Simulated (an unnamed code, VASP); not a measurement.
## Two plane-wave programs on Cu3N

```
N Cu
1.0
     3.81400    0.00000    0.00000
     0.00000    3.81400    0.00000
     0.00000    0.00000    3.81400
N Cu
1 3
Direct
  0.00000 0.00000 0.00000
  0.50000 0.00000 0.00000
  0.00000 0.50000 0.00000
  0.00000 0.00000 0.50000
```

Alike in both runs: task single point; functional r2SCAN; k mesh 5 × 5 × 5; occupations fermi-dirac, width 0.1 eV; collinear spin.

|  | VASP | unnamed code |
| --- | --- | --- |
| version | VASP 6.6.1 | unnamed code |
| potentials or method | VASP PAW PBE potentials, release 64 (N, Cu) | PAW, plane waves, scalar-relativistic |
| plane-wave cutoff (eV) | 660 | 500 |
| valence electrons in the cell | 38 | 62 |

```tsv
	VASP	unnamed code	unnamed code less VASP
pressure (GPa)	-2.1	-2.8	-0.64
net moment per atom (μB)	0.00	0.00	0.000
```

VASP's potentials were made for PBE, not for r2SCAN. The functional is the same, so the differences come from potentials, cutoffs and numerics. VASP's potentials hold 38 valence electrons a cell and the unnamed code's 62, so a difference there can come from the potentials and not from the codes. The unnamed code's warnings: seeded moment not kept, stability check not made.
